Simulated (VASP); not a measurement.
# LuSc (Fm-3m) in VASP: a series of runs

Runs on LuSc. Level: PBE. Tasks: relaxation of cell and atoms, single point.

Everything below comes from runs of VASP 6.6.1. Logs are shortened: lines on timing, memory, paths and dates and some standing lists are left out, and cuts for length are marked.

### 1 The cell of the first run

The structure is cubic, space group Fm-3m (No. 225). The conventional cell has a = 5.889 Å, b = 5.889 Å, c = 5.889 Å, α = 90.00°, β = 90.00°, γ = 90.00°. Within 3.9 Å of Lu (site symmetry m-3m) lie 6 Sc at 2.94 Å. Within 3.9 Å of Sc (site symmetry m-3m) lie 6 Lu at 2.94 Å.

The cell was generated, and may not be a known phase.

### 2 Relaxation of cell and atoms, PBE

File INCAR:

```
ALGO     = Normal         # electronic algorithm
EDIFF    = 1E-7           # SCF threshold, eV
EDIFFG   = -0.08          # ionic threshold
ENCUT    = 600            # plane-wave cutoff, eV
GGA      = PE             # functional
GGA_COMPAT= False        
IBRION   = 2              # ionic algorithm
ISIF     = 3              # what is computed and relaxed
ISMEAR   = 0              # smearing method
LASPH    = True           # aspherical terms in the spheres
LCHARG   = False          # write CHGCAR
LREAL    = False          # projectors in reciprocal space
LWAVE    = False          # write WAVECAR
NELM     = 120            # most SCF steps
NELMIN   = 4            
NSW      = 36             # ionic steps
PREC     = Accurate       # precision mode
SIGMA    = 0.2            # smearing width, eV
```

File KPOINTS:

```
k-points
0
Gamma
  6 6 6
```

File POSCAR:

```
LuSc
1.0
    0.0000000000      2.9442614000      2.9442614000
    2.9442614000      0.0000000000      2.9442614000
    2.9442614000      2.9442614000      0.0000000000
Lu Sc
1 1
Direct
    0.5000000000      0.5000000000      0.5000000000
    0.0000000000      0.0000000000      0.0000000000
```

Potentials or basis: VASP PAW PBE potentials, release 64 (Lu, Sc_sv).

Command:

```
$ cat potpaw_PBE.64/Lu/POTCAR potpaw_PBE.64/Sc_sv/POTCAR > POTCAR
$ mpirun -np 1 vasp_std > vasp.out
```

OUTCAR:

```text
EDIFF = 1E-7
   EDIFFG = -0.08
   ENCUT = 600
   GGA = PE
   IBRION = 2
   ISIF = 3
   ISMEAR = 0
   LASPH = True
   LREAL = False
   NELM = 120
   NELMIN = 4
   NSW = 36
   PREC = Accurate

 ion  position               nearest neighbor table
   1  0.500  0.500  0.500-   2 2.94   2 2.94   2 2.94   2 2.94   2 2.94   2 2.94
   2  0.000  0.000  0.000-   1 2.94   1 2.94   1 2.94   1 2.94   1 2.94   1 2.94

  LATTYP: Found a face centered cubic cell.
 ALAT       =     5.8885228000

  Lattice vectors:

 A1 = (   0.0000000000,   2.9442614000,   2.9442614000)
 A2 = (   2.9442614000,   0.0000000000,   2.9442614000)
 A3 = (   2.9442614000,   2.9442614000,   0.0000000000)

Analysis of symmetry for initial positions (statically):
=====================================================================
 Subroutine PRICEL returns:
 Original cell was already a primitive cell.

 Routine SETGRP: Setting up the symmetry group for a
 face centered cubic supercell.

 Subroutine GETGRP returns: Found 48 space group operations
 (whereof 48 operations were pure point group operations)
 out of a pool of 48 trial point group operations.

The static configuration has the point symmetry O_h .

Analysis of symmetry for dynamics (positions and initial velocities):
=====================================================================
 Subroutine PRICEL returns:
 Original cell was already a primitive cell.

 Routine SETGRP: Setting up the symmetry group for a
 face centered cubic supercell.

 Subroutine GETGRP returns: Found 48 space group operations
 (whereof 48 operations were pure point group operations)
 out of a pool of 48 trial point group operations.

The dynamic configuration has the point symmetry O_h .

 Subroutine INISYM returns: Found 48 space group operations
 (whereof 48 operations are pure point group operations),
 and found     1 'primitive' translations

----------------------------------------------------------------------------------------

                                     Primitive cell

  volume of cell :      51.0457

  direct lattice vectors                    reciprocal lattice vectors
     0.000000000  2.944261400  2.944261400    -0.169821878  0.169821878  0.169821878
[... 542 lines left out ...]
  Total        1.8607413      1.8607413      1.8607413     -0.0000000      0.0000000     -0.0000000
  in kB       58.4033150     58.4033150     58.4033150     -0.0000000      0.0000000     -0.0000000
  external PRESSURE =      58.4033150 kB  Pullay stress =       0.0000000 kB

 VOLUME and BASIS-vectors are now :
 -----------------------------------------------------------------------------
  energy-cutoff  :      600.00
  volume of cell :       51.05
      direct lattice vectors                 reciprocal lattice vectors
     0.000000000  2.944261400  2.944261400    -0.169821878  0.169821878  0.169821878
     2.944261400  0.000000000  2.944261400     0.169821878 -0.169821878  0.169821878
     2.944261400  2.944261400  0.000000000     0.169821878  0.169821878 -0.169821878

 POSITION                                       TOTAL-FORCE (eV/Angst)
 -----------------------------------------------------------------------------------
      2.94426      2.94426      2.94426         0.000000     -0.000000     -0.000000
      0.00000      0.00000      0.00000         0.000000      0.000000      0.000000
 -----------------------------------------------------------------------------------
    total drift:                                0.000000      0.000000      0.000000

  FREE ENERGIE OF THE ION-ELECTRON SYSTEM (eV)
  ---------------------------------------------------
  free  energy   TOTEN  =        -9.0583876725 eV

  energy  without entropy=       -8.9838849160  energy(sigma->0) =       -9.02113629

--------------------------------------- Ionic step        2  -------------------------------------------

 number of electron      36.0000002 magnetization

 Free energy of the ion-electron system (eV)
  ---------------------------------------------------
  ext. energy  EPLUGINS =         0.00000000
  ---------------------------------------------------
  free energy    TOTEN  =        -9.18111941 eV

  energy without entropy =       -9.09520284  energy(sigma->0) =       -9.13816112

 E-fermi :   2.5621     XC(G=0):  -9.9010

 val. band max:        2.4720765693   @ k =  -0.1667   0.1667   0.0000
 cond. band min:       2.5878131091   @ k =   0.3333   0.1667   0.0000
 fundamental gap:      0.1157365398
 Fermi energy:         2.5620959216

 k-point     1 :       0.0000    0.0000    0.0000
  band No.  band energies     occupation
      1     -53.9784      2.00000
      2     -47.1296      2.00000
      3     -25.8199      2.00000
      4     -25.8199      2.00000
      5     -25.8199      2.00000
      6     -24.5929      2.00000
[... 389 lines left out ...]
     21       4.5944      0.00000
     22       4.7119      0.00000

------------------------ aborting loop because EDIFF is reached ----------------------------------------

  FORCE on cell =-STRESS in cart. coord.  units (eV):
  Direction    XX          YY          ZZ          XY          YZ          ZX
  --------------------------------------------------------------------------------------
  -------------------------------------------------------------------------------------
  Total        0.0650547      0.0650547      0.0650547     -0.0000000     -0.0000000      0.0000000
  in kB        1.7898895      1.7898895      1.7898895     -0.0000000     -0.0000000      0.0000000
  external PRESSURE =       1.7898895 kB  Pullay stress =       0.0000000 kB

 VOLUME and BASIS-vectors are now :
 -----------------------------------------------------------------------------
  energy-cutoff  :      600.00
  volume of cell :       58.23
      direct lattice vectors                 reciprocal lattice vectors
    -0.000000000  3.076410305  3.076410305    -0.162527085  0.162527085  0.162527085
     3.076410305  0.000000000  3.076410305     0.162527085 -0.162527085  0.162527085
     3.076410305  3.076410305 -0.000000000     0.162527085  0.162527085 -0.162527085

 POSITION                                       TOTAL-FORCE (eV/Angst)
 -----------------------------------------------------------------------------------
      3.07641      3.07641      3.07641        -0.000000     -0.000000     -0.000000
      3.07641      0.00000      3.07641         0.000000      0.000000      0.000000
 -----------------------------------------------------------------------------------
    total drift:                                0.000000      0.000000      0.000000

  FREE ENERGIE OF THE ION-ELECTRON SYSTEM (eV)
  ---------------------------------------------------
  free  energy   TOTEN  =        -9.1811194056 eV

  energy  without entropy=       -9.0952028376  energy(sigma->0) =       -9.13816112

 reached required accuracy - stopping structural energy minimisation
```

OSZICAR:

```text
N       E                     dE             d eps       ncg     rms          rms(c)
DAV:   1     0.247644037294E+03    0.24764E+03   -0.16527E+04   902   0.512E+03
DAV:   2     0.174270025639E+02   -0.23022E+03   -0.22744E+03   728   0.643E+02
DAV:   3    -0.750474397170E+01   -0.24932E+02   -0.24392E+02  1146   0.160E+02
[... 20 lines left out ...]
DAV:   9    -0.918108900346E+01    0.40257E-04   -0.14326E-03  1116   0.305E-01    0.804E-02
DAV:  10    -0.918111917283E+01   -0.30169E-04   -0.18957E-04  1048   0.126E-01    0.116E-02
DAV:  11    -0.918112045140E+01   -0.12786E-05   -0.13125E-05   988   0.319E-02    0.803E-03
DAV:  12    -0.918111944368E+01    0.10077E-05   -0.68509E-06  1074   0.181E-02    0.139E-03
DAV:  13    -0.918111940560E+01    0.38079E-07   -0.60467E-07   746   0.718E-03
   2 F= -.91811194E+01 E0= -.91381611E+01  d E =-.122732E+00
```

CONTCAR:

```text
LuSc
   1.00000000000000
    -0.0000000000000000    3.0764103053042104    3.0764103053042104
     3.0764103053042104    0.0000000000000000    3.0764103053042104
     3.0764103053042104    3.0764103053042104   -0.0000000000000000
  Lu              Sc
     1     1
Direct
     0.5000000000000000    0.5000000000000000    0.5000000000000000
     0.0000000000000000    1.0000000000000000    0.0000000000000000

  0.00000000E+00  0.00000000E+00  0.00000000E+00
  0.00000000E+00  0.00000000E+00  0.00000000E+00
```

Wall time 65 s (1 thread of Intel Xeon (Emerald Rapids), shared host); peak memory 0.23 GiB.

What came out:

```
Free energy                           : -9.1811 eV
Relaxed volume                        : 29.12 Å³/atom
Relaxed cell                          : a = 4.351 Å, b = 4.351 Å, c = 4.351 Å, α = 60.00°, β = 60.00°, γ = 60.00°
Space group after relaxing (to 0.1 Å) : Fm-3m (No. 225)
Energy gained by relaxing             : 61.4 meV/atom
Ionic steps                           : 2
Pressure after relaxing               : 0.2 GPa
Band gap on the k mesh                : zero (bands 18 and 19 overlap by 1.34 eV)
```

Step by step:
| step | energy change (eV) | largest force (eV/Å) | pressure (GPa) | volume (Å³) |
| --- | --- | --- | --- | --- |
| 1 | 0.0000 | 0.0000 | 5.84 | 51.05 |
| 2 | -0.1227 | 0.0000 | 0.18 | 58.23 |

Final structure:
```
Lu Sc
1.0
     0.00000    3.07641    3.07641
     3.07641    0.00000    3.07641
     3.07641    3.07641    0.00000
Lu Sc
1 1
Cartesian
  3.0764 3.0764 3.0764
  3.0764 0.0000 3.0764
```

Caveat: spin-orbit coupling is left out, which moves the levels of the heavy elements.

### 3 Single point, PBE

This run uses another cell than the first one, of 28.75 Å³/atom.

File INCAR:

```
ALGO = Normal
EDIFF = 1E-6
ENCUT = 600
GGA = PE
GGA_COMPAT = F
ISIF = 2
ISMEAR = 0
LASPH = T
LCHARG = F
LREAL = F
LWAVE = F
NBANDS = 25
NELM = 120
PREC = Accurate
SIGMA = 0.2
```

KPOINTS is that of step 2.

File POSCAR:

```
LuSc
1.0
    0.0000000000      3.0634642627      3.0634642627
    3.0634642627      0.0000000000      3.0634642627
    3.0634642627      3.0634642627      0.0000000000
Lu Sc
1 1
Direct
    0.0000000000      0.0000000000      0.0000000000
    0.5000000000      0.5000000000      0.5000000000
```

Potentials or basis: VASP PAW PBE potentials, release 64 (Lu, Sc_sv).

Command:

```
$ cat potpaw_PBE.64/Lu/POTCAR potpaw_PBE.64/Sc_sv/POTCAR > POTCAR
$ mpirun -np 1 vasp_std > vasp.out
```

Wall time 43 s (1 thread of Intel Xeon (Emerald Rapids), shared host); peak memory 0.23 GiB.

Results (log left out):

```
Free energy            : -9.1802 eV
Pressure               : 0.7 GPa
Band gap on the k mesh : zero (bands 18 and 19 overlap by 1.37 eV)
```

Levels at points of the mesh, in eV from the Fermi level:
| k point | band 16 | band 17 | band 18 | band 19 | band 20 | band 21 |
| --- | --- | --- | --- | --- | --- | --- |
| (0.00, 0.00, 0.00) | -5.25 | -0.47 | -0.47 | -0.46 | -0.46 | -0.46 |
| (0.50, 0.00, 0.00) | -2.53 | -1.82 | 0.91 | 0.91 | 1.17 | 1.17 |
| (0.50, 0.50, 0.00) | -2.20 | -1.80 | -0.42 | 0.08 | 0.20 | 2.16 |

Caveat: spin-orbit coupling is left out, which moves the levels of the heavy elements.

### 4 Single point, PBE

This run uses another cell than the first one, of 29.44 Å³/atom.

File INCAR:

```
ALGO     = Normal         # electronic algorithm
EDIFF    = 1E-6           # SCF threshold, eV
ENCUT    = 600            # plane-wave cutoff, eV
GGA      = PE             # functional
GGA_COMPAT= False        
ISIF     = 2              # what is computed and relaxed
ISMEAR   = 0              # smearing method
LASPH    = True           # aspherical terms in the spheres
LCHARG   = True           # write CHGCAR
LELF     = True           # ELF
LREAL    = False          # projectors in reciprocal space
LVHAR    = True         
LWAVE    = False          # write WAVECAR
NBANDS   = 25             # bands
NELM     = 120            # most SCF steps
PREC     = Accurate       # precision mode
SIGMA    = 0.2            # smearing width, eV
```

KPOINTS is that of step 3.

File POSCAR:

```
LuSc
1.0
    0.0000000000      3.0877941432      3.0877941432
    3.0877941432      0.0000000000      3.0877941432
    3.0877941432      3.0877941432      0.0000000000
Lu Sc
1 1
Direct
    0.5000000000      0.5000000000      0.5000000000
    0.0000000000      0.0000000000      0.0000000000
```

Command:

```
$ cat potpaw_PBE.64/Lu/POTCAR potpaw_PBE.64/Sc_sv/POTCAR > POTCAR
$ mpirun -np 1 vasp_std > vasp.out
```

Wall time 53 s (1 thread of Intel Xeon (Emerald Rapids), shared host); peak memory 0.22 GiB.

Results (log left out):

```yaml
Free_energy: -9.1824 eV
Pressure: -0.1 GPa
Band_gap_on_the_k_mesh: zero (bands 18 and 19 overlap by 1.31 eV)
```

Levels at points of the mesh, in eV from the Fermi level:
```csv
k point,band 16,band 17,band 18,band 19,band 20,band 21
"(0.00, 0.00, 0.00)",-5.29,-0.45,-0.45,-0.43,-0.43,-0.43
"(0.50, 0.00, 0.00)",-2.52,-1.82,0.88,0.88,1.15,1.15
"(0.50, 0.50, 0.00)",-2.21,-1.73,-0.45,0.06,0.21,2.11
```

Caveat: spin-orbit coupling is left out, which moves the levels of the heavy elements.

### 5 Relaxation of cell and atoms, PBE

This run uses another cell than the first one, of 23.49 Å³/atom.

File INCAR:

```
PREC = Accurate ; ENCUT = 600
EDIFF = 1E-7 ; ISMEAR = 0
SIGMA = 0.2 ; LREAL = False
LASPH = True ; NELM = 120
ALGO = Normal ; ISIF = 3
LWAVE = False ; LCHARG = False
GGA = PE ; IBRION = 2
NSW = 36 ; EDIFFG = -0.08
GGA_COMPAT = False ; NELMIN = 4
```

File KPOINTS:

```
Automatic mesh
0
Gamma
  6 6 6
```

File POSCAR:

```
LuSc
1.0
    0.0000000000      2.8640382300      2.8640382300
    2.8640382300      0.0000000000      2.8640382300
    2.8640382300      2.8640382300      0.0000000000
Lu Sc
1 1
Direct
    0.0000000000      0.0000000000      0.0000000000
    0.5000000000      0.5000000000      0.5000000000
```

Command:

```
$ cat potpaw_PBE.64/Lu/POTCAR potpaw_PBE.64/Sc_sv/POTCAR > POTCAR
$ mpirun -np 1 vasp_std > vasp.out
```

Wall time 35 s (1 thread of Intel Xeon 8481C, shared host); peak memory 0.2 GiB.

Results (log left out):

```
Free energy                           : -9.1798 eV
Relaxed volume                        : 29.16 Å³/atom
Relaxed cell                          : a = 4.353 Å, b = 4.353 Å, c = 4.353 Å, α = 60.00°, β = 60.00°, γ = 60.00°
Space group after relaxing (to 0.1 Å) : Fm-3m (No. 225)
Energy gained by relaxing             : 163.2 meV/atom
Ionic steps                           : 2
Pressure after relaxing               : 0.1 GPa
Band gap on the k mesh                : zero (bands 18 and 19 overlap by 1.34 eV)
```

The path:
```tsv
step	energy change (eV)	largest force (eV/Å)	pressure (GPa)	volume (Å³)
1	0.0000	0.0000	10.57	46.99
2	-0.3263	0.0000	0.11	58.33
```

Final structure:
```yaml
crystal:
  lattice:
    - [0.00000, 3.07811, 3.07811]
    - [3.07811, 0.00000, 3.07811]
    - [3.07811, 3.07811, 0.00000]
  atoms:
    - { symbol: Lu, position: [0.00000, 0.00000, 0.00000] }
    - { symbol: Sc, position: [0.50000, 0.50000, 0.50000] }
```

Levels at points of the mesh, in eV from the Fermi level:
```
           k point  band 14  band 15  band 16  band 17  band 18  band 19  band 20  band 21  band 22
(0.00, 0.00, 0.00)    -5.28    -5.28    -5.28    -0.46    -0.46    -0.44    -0.44    -0.44     4.65
(0.50, 0.00, 0.00)    -5.28    -5.28    -2.53    -1.82     0.89     0.89     1.16     1.16     1.93
(0.50, 0.50, 0.00)    -5.29    -5.27    -2.20    -1.75    -0.44     0.07     0.21     2.13     2.13
```

Caveat: the volume moved by over 15 % at a fixed basis, so the end points are rough; spin-orbit coupling is left out, which moves the levels of the heavy elements.

### 6 The runs side by side

```csv
task,cell,gap on the mesh (eV),pressure (GPa),relaxed volume (Å³/atom)
relaxation of cell and atoms,"relaxed from a = 4.164 Å, angles 60.0°, 2 atoms",none,0.2,29.12
single point,"a = 4.332 Å, angles 60.0°, 2 atoms",none,0.7,-
single point,"a = 4.367 Å, angles 60.0°, 2 atoms",none,-0.1,-
relaxation of cell and atoms,"relaxed from a = 4.050 Å, angles 60.0°, 2 atoms",none,0.1,29.16
```

Alike in all rows: level PBE; potentials or basis VASP PAW PBE potentials, release 64 (Lu, Sc_sv); no spin polarisation; k mesh 6 × 6 × 6; cutoff (eV) 600; smearing gaussian 0.2 eV.

Caveats: spin-orbit coupling is left out, which moves the levels of the heavy elements; the volume moved by over 15 % at a fixed basis, so the end points are rough (at least some runs).

Total energies depend on the potentials used, so only differences within one code and one set of settings carry meaning.

The gap in the log of VASP goes by the Fermi energy; the results here count the filled bands.